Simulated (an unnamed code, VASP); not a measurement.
One calculation of AlRu, two programs

Contents of INCAR:

```
SYSTEM = AlRu
ALGO = Fast
EDIFF = 1E-6
ENCUT = 520
GGA = PS
ISIF = 2
ISMEAR = 0
LASPH = .TRUE.
LCHARG = .FALSE.
LREAL = .FALSE.
LWAVE = .FALSE.
NBANDS = 25
NELM = 80
PREC = Accurate
SIGMA = 0.15
```

File KPOINTS:

```
k-points
0
G
  16 16 8
  0 0 0
```

File POSCAR:

```
AlRu
1.0
    2.9763250904      0.0000000000      0.0000000000
    0.0000000000      2.9763250904      0.0000000000
    0.0000000000      0.0000000000      5.9526501809
Al Ru
2 2
Direct
    0.0000000000      0.0000000000      0.0000000000
    0.0000000000      0.0000000000      0.5000000000
    0.4896516681      0.5000000000      0.2500000000
    0.5103483319      0.5000000000      0.7500000000
```

Input for the unnamed code:

```yaml
crystal:
  lattice:
    - [2.9763250904, 0.0, 0.0]
    - [0.0, 2.9763250904, 0.0]
    - [0.0, 0.0, 5.9526501809]
  atoms:
    - { symbol: Al, position: [0.0, 0.0, 0.0] }
    - { symbol: Al, position: [0.0, 0.0, 0.5] }
    - { symbol: Ru, position: [0.4896516681, 0.5, 0.25] }
    - { symbol: Ru, position: [0.5103483319, 0.5, 0.75] }
basis:
  ecutwfc: 420
kpoints:
  mp_grid: { grid: [16, 16, 8] }
hamiltonian:
  xc: pbesol
  pseudopotentials: { kind: paw, paw: { folder: soft_1 } }
scf:
  occupations: { method: gaussian, width: 0.15 }
output:
  forces: true
  stress: true
  eigenvalues: true
  write_density: true
  write_potential: true
  elf: true
  volumetric_format: npy
```

Change from the starting cell: mode 4 frozen in at -0.031 Å and mode 12 at +0.000 Å (largest displacements).

Alike in both runs: task single point; functional PBEsol; k mesh 16 × 16 × 8; occupations gaussian, width 0.15 eV; no spin polarisation.

|  | VASP | unnamed code |
| --- | --- | --- |
| version | VASP 6.6.1 | unnamed code |
| potentials or method | VASP PAW PBE potentials, release 64 (Al, Ru_pv) | scalar-relativistic, plane waves, PAW |
| plane-wave cutoff (eV) | 520 | 420 |
| valence electrons in the cell | 34 | 38 |

The unnamed code gave:

```
gap on the k mesh at the Fermi level (eV) : none
pressure (GPa)                            : 0.1
rms of the force components (eV/Å)        : 0.125
```

Problem. Estimate VASP's values.

Solution. gap on the k mesh at the Fermi level (eV): none; pressure (GPa): 0.2; rms of the force components (eV/Å): 0.127.

VASP's potentials were made for PBE, not for PBEsol, and the unnamed code warns of the same on its side. Atom by atom the forces differ by 0.001 eV/Å (rms over components). A gap of «none» marks a metal or a gap that the smearing closes. VASP's potentials hold 34 valence electrons a cell and the unnamed code's 38, so a difference there can come from the potentials and not from the codes.

Cost of the runs:

|  | unnamed code | VASP |
| --- | --- | --- |
| wall time | 28 s | not given |
| run on | 2 threads | 1 core |
| processor | Arm Neoverse N1 | Intel Xeon Platinum 8488C (Sapphire Rapids) |
| launch command | `dft run input.yaml --threads 2 --pin off --max-ram 4096MiB --backend cpu --events-out ev --progress --plain --runs-dir out` | `mpirun -np 1 vasp_std > vasp.out` |

Each time is that of a single run on a shared host, so it is rough. A run may also have computed things that aren't shown. The unnamed code was a development build. These times show the scale of the cost.
